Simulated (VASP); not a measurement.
# GaSb in VASP: further runs

GaSb is run at these levels: r2SCAN, PBE; tasks: single point.

Program: VASP 6.6.1. These are calculated values, not measurements. Logs are shortened: lines on timing, memory, paths and dates and some standing lists are left out, and cuts for length are marked.

## Step 1: The cell of the first run

The structure is orthorhombic, space group Imm2 (No. 44). Conventional cell: a = 4.326 Å, b = 4.326 Å, c = 6.210 Å, α = 90.00°, β = 90.00°, γ = 90.00°. Within 3.5 Å of Sb (site symmetry mm2) lie 4 Ga at 2.62 to 2.71 Å. Within 3.5 Å of Ga (site symmetry mm2) lie 4 Sb at 2.62 to 2.71 Å.

## Step 2: Single point, r2SCAN, non-collinear spin, zero start, spin-orbit coupling (last atom moved by 0.08 Å along z, cell strained by +1.5% along z)

INCAR

```
SYSTEM = GaSb
METAGGA = R2SCAN
LSORBIT = .True.
MAGMOM = 0 0 0 0 0 0
LORBIT = 11
ISMEAR = 0
SIGMA = 0.03
LWAVE = .False.
LCHARG = .False.
ISIF = 2
PREC = Accurate
LASPH = .True.
LREAL = .False.
ALGO = Normal
EDIFF = 1E-6
NELM = 200
GGA_COMPAT = .False.
ENCUT = 640
EFERMI = MIDGAP
LMIXTAU = .True.
KPAR = 8
NBANDS = 38
```

KPOINTS

```
Automatic mesh
0
Gamma
  10 10 10
  0 0 0
```

POSCAR

```
GaSb
1.0
    0.0000000000      3.0590000000      3.1048850000
    3.0590000000      0.0000000000      3.1048850000
    3.0590000000      3.0590000000      0.0000000000
Sb Ga
1 1
Direct
    0.7500000000      0.7500000000      0.7500000000
    0.0130761700      0.0130761700     -0.0130761700
```

Potentials or basis: VASP PAW PBE potentials, release 64 (Sb, Ga_d).

Run with:

```
$ cat potpaw_PBE.64/Sb/POTCAR potpaw_PBE.64/Ga_d/POTCAR > POTCAR
$ mpirun -np 8 vasp_ncl > vasp.out
```

OUTCAR:

```text
SYSTEM = GaSb
   METAGGA = R2SCAN
   LSORBIT = .True.
   LORBIT = 11
   ISMEAR = 0
   ISIF = 2
   PREC = Accurate
   LASPH = .True.
   LREAL = .False.
   EDIFF = 1E-6
   NELM = 200
   ENCUT = 640
   EFERMI = MIDGAP

 ion  position               nearest neighbor table
   1  0.750  0.750  0.750-   2 2.62   2 2.62   2 2.71   2 2.71
   2  0.013  0.013  0.987-   1 2.62   1 2.62   1 2.71   1 2.71

  LATTYP: Found a body centered tetragonal cell.
 ALAT       =     4.3260792873
 C/A-ratio  =     1.4354267658

  Lattice vectors:

 A1 = (  -3.0590000000,   0.0000000000,   3.1048850000)
 A2 = (   3.0590000000,   0.0000000000,   3.1048850000)
 A3 = (   0.0000000000,   3.0590000000,  -3.1048850000)

Analysis of symmetry for initial positions (statically):
=====================================================================
 Subroutine PRICEL returns:
 Original cell was already a primitive cell.

 Routine SETGRP: Setting up the symmetry group for a
 body centered tetragonal supercell.

 Subroutine GETGRP returns: Found  4 space group operations
 (whereof  4 operations were pure point group operations)
 out of a pool of 16 trial point group operations.

The static configuration has the point symmetry C_2v.

Analysis of symmetry for dynamics (positions and initial velocities):
=====================================================================
 Subroutine PRICEL returns:
 Original cell was already a primitive cell.

 Routine SETGRP: Setting up the symmetry group for a
 body centered tetragonal supercell.

 Subroutine GETGRP returns: Found  4 space group operations
 (whereof  4 operations were pure point group operations)
 out of a pool of 16 trial point group operations.

The dynamic configuration has the point symmetry C_2v.

Analysis of structural, dynamic, and magnetic symmetry:
=====================================================================
 Subroutine PRICEL returns:
 Original cell was already a primitive cell.

 Routine SETGRP: Setting up the symmetry group for a
 body centered tetragonal supercell.

 Subroutine GETGRP returns: Found  4 space group operations
 (whereof  4 operations were pure point group operations)
 out of a pool of 16 trial point group operations.

The overall configuration has the point symmetry C_2v.

 Subroutine INISYM returns: Found  4 space group operations
 (whereof  4 operations are pure point group operations),
 and found     1 'primitive' translations

----------------------------------------------------------------------------------------

                                     Primitive cell

  volume of cell :      58.1078

  direct lattice vectors                    reciprocal lattice vectors
     0.000000000  3.059000000  3.104885000    -0.163452109  0.163452109  0.161036560
     3.059000000  0.000000000  3.104885000     0.163452109 -0.163452109  0.161036560
     3.059000000  3.059000000  0.000000000     0.163452109  0.163452109 -0.161036560

  length of vectors
     4.358645646  4.358645646  4.326079287     0.281719643  0.281719643  0.281719643

  position of ions in fractional coordinates (direct lattice)
     0.750000000  0.750000000  0.750000000
     0.013076170  0.013076170  0.986923830

  ion indices of the primitive-cell ions
   primitive index   ion index
                 1           1
                 2           2

----------------------------------------------------------------------------------------

 KPOINTS: Automatic mesh

Automatic generation of k-mesh.
 Grid dimensions read from file:
 generate k-points for:   10   10   10

 Generating k-lattice:

  Cartesian coordinates                     Fractional coordinates (reciprocal lattice)
    -0.016345211  0.016345211  0.016103656     0.100000000  0.000000000  0.000000000
[... 82 lines left out ...]
  volume/ion in A,a.u.               =      29.05       196.07
  Fermi-wavevector in a.u.,A,eV,Ry     =   1.107697  2.093243 16.694238  1.226992
  Thomas-Fermi vector in A             =   2.244214
   LORBIT       =     11    0 simple, 1 ext, 2 COOP (PROOUT), +10 PAW based schemes
   METAGGA = R2SCAN    functional components
   LHFCALC =     F    Hartree Fock is set to
   AEXX    =    0.0000 exact exchange contribution
   IVDW    =     0    specifies the selected vdW correction
   LEPSILON=     F    determine dielectric tensor
   LRPA    =     F    only Hartree local field effects (RPA)

   CSHIFT  =0.1000    complex shift for real part using Kramers Kronig

   OMEGAMAX=  -1.0    maximum frequency
 Gauss-broadening in eV      SIGMA  =   0.03
  energy-cutoff  :      640.00
  volume of cell :       58.11
 maximum number of plane-waves:      4324
   NGX = 17   NGY = 17   NGZ = 17

 number of electron      18.0000000 magnetization       0.0000000      0.0000000      0.0000000

 number of electron      18.0000000 magnetization       0.0000000     -0.0000000     -0.0000000

 number of electron      18.0000000 magnetization      -0.0000000      0.0000000      0.0000000

 Free energy of the ion-electron system (eV)
  ---------------------------------------------------
  ext. energy  EPLUGINS =         0.00000000
  ---------------------------------------------------
  free energy    TOTEN  =       -37.64118941 eV

  energy without entropy =      -37.64117942  energy(sigma->0) =      -37.64118441

 E-fermi :   4.9041     XC(G=0):  -9.6522

 val. band max:        4.8709738833   @ k =   0.0000   0.0000   0.0000
 cond. band min:       4.9372579498   @ k =   0.0000   0.0000   0.0000
 fundamental gap:      0.0662840664
 Fermi energy:         4.9041159165

 k-point     1 :       0.0000    0.0000    0.0000
  band No.  band energies     occupation
      1     -11.2092      1.00000
      2     -11.2092      1.00000
      3     -11.2013      1.00000
      4     -11.2013      1.00000
      5     -10.7681      1.00000
      6     -10.7681      1.00000
[... 781 lines left out ...]
     29      12.4677      0.00000
     30      12.4866      0.00000

 [... further k-points ...]

 [bands above 30 left out]

------------------------ aborting loop because EDIFF is reached ----------------------------------------

  FORCE on cell =-STRESS in cart. coord.  units (eV):
  Direction    XX          YY          ZZ          XY          YZ          ZX
  --------------------------------------------------------------------------------------
  -------------------------------------------------------------------------------------
  Total        0.0571104      0.0571104     -0.2667530     -0.5424510      0.0000000      0.0000000
  in kB        1.5746757      1.5746757     -7.3550478    -14.9567289      0.0000000      0.0000000
  external PRESSURE =      -1.4018988 kB  Pullay stress =       0.0000000 kB

 VOLUME and BASIS-vectors are now :
 -----------------------------------------------------------------------------
  energy-cutoff  :      640.00
  volume of cell :       58.11
      direct lattice vectors                 reciprocal lattice vectors
     0.000000000  3.059000000  3.104885000    -0.163452109  0.163452109  0.161036560
     3.059000000  0.000000000  3.104885000     0.163452109 -0.163452109  0.161036560
     3.059000000  3.059000000  0.000000000     0.163452109  0.163452109 -0.161036560

 POSITION                                       TOTAL-FORCE (eV/Angst)
 -----------------------------------------------------------------------------------
      4.58850      4.58850      4.65733         0.000000      0.000000      0.649254
      3.05900      3.05900      0.08120        -0.000000     -0.000000     -0.649254
 -----------------------------------------------------------------------------------
    total drift:                                0.000001      0.000001     -0.001586

  FREE ENERGIE OF THE ION-ELECTRON SYSTEM (eV)
  ---------------------------------------------------
  free  energy   TOTEN  =       -37.6411894095 eV

  energy  without entropy=      -37.6411794199  energy(sigma->0) =      -37.64118441

 Spin-Orbit-Coupling matrix elements

 Ion:    1  E_soc:     -0.1161586
 l=   1
     0.0000000    -0.0191854    -0.0192852
    -0.0191854     0.0000000    -0.0191854
    -0.0192852    -0.0191854     0.0000000
 l=   2
     0.0000000    -0.0000554     0.0000000    -0.0000554    -0.0000852
    -0.0000554     0.0000000    -0.0000644    -0.0000561    -0.0000212
     0.0000000    -0.0000644     0.0000000    -0.0000644     0.0000000
    -0.0000554    -0.0000561    -0.0000644     0.0000000    -0.0000212
    -0.0000852    -0.0000212     0.0000000    -0.0000212     0.0000000
 l=   3
     0.0000000     0.0000000     0.0000000     0.0000000     0.0000000     0.0000000     0.0000000
     0.0000000     0.0000000     0.0000000     0.0000000     0.0000000     0.0000000     0.0000000
     0.0000000     0.0000000     0.0000000     0.0000000     0.0000000     0.0000000     0.0000000
     0.0000000     0.0000000     0.0000000     0.0000000     0.0000000     0.0000000     0.0000000
     0.0000000     0.0000000     0.0000000     0.0000000     0.0000000     0.0000000     0.0000000
     0.0000000     0.0000000     0.0000000     0.0000000     0.0000000     0.0000000     0.0000000
     0.0000000     0.0000000     0.0000000     0.0000000     0.0000000     0.0000000     0.0000000

 Ion:    2  E_soc:     -0.0120495
 l=   1
     0.0000000    -0.0012145    -0.0012276
    -0.0012145     0.0000000    -0.0012145
    -0.0012276    -0.0012145     0.0000000
 l=   2
     0.0000000    -0.0001497     0.0000000    -0.0001497    -0.0006400
    -0.0001497     0.0000000    -0.0004799    -0.0001491    -0.0001599
     0.0000000    -0.0004799     0.0000000    -0.0004799     0.0000000
    -0.0001497    -0.0001491    -0.0004799     0.0000000    -0.0001599
    -0.0006400    -0.0001599     0.0000000    -0.0001599     0.0000000
 l=   3
     0.0000000     0.0000000     0.0000000     0.0000000     0.0000000     0.0000000     0.0000000
     0.0000000     0.0000000     0.0000000     0.0000000     0.0000000     0.0000000     0.0000000
     0.0000000     0.0000000     0.0000000     0.0000000     0.0000000     0.0000000     0.0000000
     0.0000000     0.0000000     0.0000000     0.0000000     0.0000000     0.0000000     0.0000000
     0.0000000     0.0000000     0.0000000     0.0000000     0.0000000     0.0000000     0.0000000
     0.0000000     0.0000000     0.0000000     0.0000000     0.0000000     0.0000000     0.0000000
     0.0000000     0.0000000     0.0000000     0.0000000     0.0000000     0.0000000     0.0000000

 total charge

# of ion       s       p       d       tot
------------------------------------------
    1        1.107   1.350   0.028   2.485
    2        0.878   0.754   9.964  11.595
--------------------------------------------------
tot          1.985   2.104   9.991  14.080

 magnetization (x)

# of ion       s       p       d       tot
------------------------------------------
    1        0.000   0.000   0.000   0.000
    2       -0.000   0.000   0.000  -0.000
--------------------------------------------------
tot         -0.000   0.000   0.000  -0.000

 magnetization (y)

# of ion       s       p       d       tot
------------------------------------------
    1        0.000   0.000   0.000   0.000
    2        0.000   0.000   0.000   0.000
--------------------------------------------------
tot          0.000   0.000   0.000   0.000

 magnetization (z)

# of ion       s       p       d       tot
------------------------------------------
    1        0.000   0.000   0.000   0.000
    2        0.000   0.000   0.000   0.000
--------------------------------------------------
tot          0.000   0.000   0.000   0.000
```

It took 45 min on 8 MPI ranks of Intel Xeon Platinum 8259CL at 2.50GHz (Skylake/Cascade Lake), shared host; peak memory 1.4 GiB.

Results:

- Free energy: -37.6412 eV
- Pressure: -0.1 GPa
- Largest force: 0.649 eV/Å
- Net moment: 0.00 μB per cell
- Valence electrons inside the program's atomic spheres: Sb 2.48; Ga 11.60

Forces on the atoms (eV/Å):
```
Sb   0.000  0.000  0.649
Ga   0.000  0.000 -0.649
```

Moments on the atoms (μB; x, y, z):
```
Sb  0.00 0.00 0.00
Ga  0.00 0.00 0.00
```

Caveat: the cell differs from its parent crystal (last atom moved by 0.08 Å along z, cell strained by +1.5% along z); the PAW data sets were made with another functional, which shifts forces and pressure a little.

## Step 3: Single point, PBE, non-collinear spin, zero start, spin-orbit coupling

This run uses another cell than the first one, of 26.91 Å³/atom.

INCAR

```
SYSTEM = GaSb
PREC = Accurate ; ENCUT = 520
EDIFF = 1E-7 ; ISMEAR = -1
SIGMA = 0.05 ; LREAL = .FALSE.
LASPH = .TRUE. ; NELM = 150
ALGO = Normal ; ISIF = 2
LWAVE = .FALSE. ; LCHARG = .FALSE.
MAGMOM = 0 0 0 0 0 0 ; LORBIT = 11
LSORBIT = .TRUE. ; GGA_COMPAT = .FALSE.
LORBMOM = .TRUE. ; GGA = PE
NBANDS = 30
```

KPOINTS

```
Automatic mesh
0
G
  8 8 8
  0 0 0
```

POSCAR

```
GaSb
1.0
    0.0000000000      2.9965539066      2.9965539066
    2.9965539066      0.0000000000      2.9965539066
    2.9965539066      2.9965539066      0.0000000000
Sb Ga
1 1
Direct
    0.7500000000      0.7500000000      0.7500000000
    0.0000000000      0.0000000000      0.0000000000
```

Potentials or basis: VASP PAW PBE potentials, release 64 (Sb, Ga_d).

Run with:

```
$ cat potpaw_PBE.64/Sb/POTCAR potpaw_PBE.64/Ga_d/POTCAR > POTCAR
$ mpirun -np 1 vasp_ncl > vasp.out
```

It took 71 s on 1 thread of Intel Xeon Platinum 8488C (Sapphire Rapids), shared host; peak memory 0.37 GiB.

It converged, with:

```
Free energy                                           : -7.3206 eV
Pressure                                              : 6.4 GPa
Net moment                                            : 0.00 μB per cell
Valence electrons inside the program's atomic spheres : Sb 2.54; Ga 11.71
```

Moments on the atoms (μB; x, y, z):
```
Sb  0.00 0.00 0.00
Ga  0.00 0.00 0.00
```

Caveat: the cell stands under pressure.
